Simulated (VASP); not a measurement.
Wanted: the native input for a VASP 6.6.1 run.

```
Task                   : relaxation of cell and atoms
Functional             : PBE
Potentials or basis    : VASP PAW PBE potentials, release 64 (Si, B, W_sv)
Cutoff                 : 600 eV
k mesh                 : 4 × 4 × 4
Occupations            : gaussian, width 0.1 eV
Spin                   : no spin polarisation
Dipole correction      : no
Further INCAR settings : ALGO = Normal; EDIFF = 1e-06; IBRION = 2; EDIFFG = -0.04; NSW = 90; ISIF = 3
```

The structure of Si4BW lies in POSCAR:

```
Si4BW
1.0
    3.8268675500      0.0000000000      0.0000000000
    0.0000000000      3.8268675500      0.0000000000
    0.0000000000      0.0000000000      5.7571743500
Si B W
4 1 1
Direct
    0.2264615300      0.2264615300      0.0000000000
    0.7735384700      0.7735384700      0.0000000000
    0.7735384700      0.2264615300      0.0000000000
    0.2264615300      0.7735384700      0.0000000000
    0.5000000000      0.5000000000      0.0000000000
    0.0000000000      0.0000000000      0.5000000000
```

The cell was generated, and may not be a known phase.

These files were run (other wordings do the same):

INCAR

```
PREC = Accurate ; ENCUT = 600
EDIFF = 1E-6 ; ISMEAR = 0
SIGMA = 0.1 ; LREAL = False
LASPH = True ; NELM = 100
ALGO = Normal ; ISIF = 3
LWAVE = False ; LCHARG = False
GGA = PE ; IBRION = 2
NSW = 90 ; EDIFFG = -0.04
```

KPOINTS

```
regular mesh
0
Gamma
  4 4 4
```

Potentials or basis: VASP PAW PBE potentials, release 64 (Si, B, W_sv).

The run is started by

```console
$ cat potpaw_PBE.64/Si/POTCAR potpaw_PBE.64/B/POTCAR potpaw_PBE.64/W_sv/POTCAR > POTCAR
$ mpirun -np 1 vasp_std > vasp.out
```

It gave:

```json
{
  "Relaxed volume": "15.35 Å³/atom",
  "Relaxed cell": "a = 5.798 Å, b = 5.798 Å, c = 2.740 Å, α = 90.00°, β = 90.00°, γ = 90.00°",
  "Space group after relaxing (to 0.1 Å)": "P4/mmm (No. 123)",
  "Pressure after relaxing": "0.0 GPa",
  "Largest force after relaxing": "0.036 eV/Å",
  "Band gap on the k mesh": "zero (an odd number of electrons rules out a gap without spin polarisation)"
}
```

Caveat: the k points lie up to 0.57 Å⁻¹ apart in the final cell, too coarse for converged energies and pressures of a metal; a cell axis changed by over 15 % at a fixed basis, so the end point is rough; spin-orbit coupling is left out, which moves the levels of the heavy elements; an odd number of electrons without spin polarisation forces a metal; a magnetic or distorted state may lie lower.

Run time: 13 min on 1 thread of Intel(R) Xeon(R) Platinum 8488C (Sapphire Rapids) (shared host), peak memory 0.24 GiB.
